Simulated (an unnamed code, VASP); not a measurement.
# One calculation of AlAu, two programs

The input POSCAR:

```
AlAu
1.0
    3.2239420000      0.0000000000      0.0000000000
    0.0000000000      3.2239420000      0.0000000000
    0.0000000000      0.0000000000      3.2239420000
Al Au
1 1
Direct
   -0.0750000000     -0.0750000000     -0.0750000000
    0.5750000000      0.5750000000      0.5750000000
```

INCAR.step1

```
SYSTEM = AlAu
  ALGO = Normal
  EDIFF = 1E-5
  ENCUT = 440
  GGA = PE
  GGA_COMPAT = .False.
  ISMEAR = -1
  LASPH = .True.
  LCHARG = .False.
  LREAL = .False.
  LWAVE = .True.
  NBANDS = 18
  NELM = 120
  PREC = Accurate
  SIGMA = 0.05
```

File INCAR.step2:

```
SYSTEM = AlAu
  ALGO = Normal
  EDIFF = 1E-8
  ENCUT = 440
  GGA_COMPAT = .False.
  ISIF = 2
  ISMEAR = -1
  ISTART = 1
  LASPH = .True.
  LCHARG = .False.
  LEFG = .True.
  LMIXTAU = .True.
  LREAL = .False.
  LWAVE = .False.
  METAGGA = R2SCAN
  NBANDS = 18
  NELM = 120
  PREC = Accurate
  SIGMA = 0.05
```

The input KPOINTS:

```
k-points
0
Gamma
  9 9 9
  0 0 0
```

Input for the unnamed code:

```yaml
crystal:
  lattice:
    - [3.223942, 0.0, 0.0]
    - [0.0, 3.223942, 0.0]
    - [0.0, 0.0, 3.223942]
  atoms:
    - { symbol: Al, position: [-0.075, -0.075, -0.075] }
    - { symbol: Au, position: [0.575, 0.575, 0.575] }
kpoints:
  mp_grid: { grid: [9, 9, 9] }
scf:
  occupations: { method: fermi_dirac, width: 0.05 }
hamiltonian:
  xc: r2scan
  pseudopotentials: { kind: paw }
output:
  forces: true
  stress: true
  eigenvalues: true
  efg: { contact_densities: true }
  populations: true
```

Change from the starting cell: shortest bond scaled by 0.7, PAW files.

Alike in both runs: task electric field gradients; functional r2SCAN; k mesh 9 × 9 × 9; occupations fermi-dirac, width 0.05 eV; no spin polarisation.

|  | VASP | unnamed code |
| --- | --- | --- |
| version | VASP 6.6.1 | unnamed code |
| potentials or method | VASP PAW PBE potentials, release 64 (Al, Au_sv_GW) | PAW with the unnamed code's default frozen-core files, scalar-relativistic |
| plane-wave cutoff (eV) | 440 | 500 |
| valence electrons in the cell | 22 | 22 |

```tsv
	VASP	unnamed code	unnamed code less VASP
rms of the force components (eV/Å)	5.802	5.846	+0.0439
size of Vzz on the site where it differs most (V/Å²)	47.8	34.0	-13.81
```

VASP's potentials were made for PBE, not for r2SCAN. Atom by atom the forces differ by 0.044 eV/Å (rms over components).

Neither program's run includes spin-orbit coupling.

Time and hardware:

|  | unnamed code | VASP |
| --- | --- | --- |
| wall time | 11 s | not given |
| run on | 1 thread | 1 core |
| processor | Arm Neoverse V2 | Intel Xeon 6975P-C (Granite Rapids) |
| launch command | `dft run input.yaml --threads 1 --pin off --max-ram 2048MiB --backend cpu --events-out ev --progress --plain --runs-dir out` | `mpirun -np 1 vasp_std > vasp.out` |

Each time is that of a single run on a host shared with other jobs, which can slow it. A run may also have computed things that aren't shown. The unnamed code was a development build. These times show the scale of the cost.
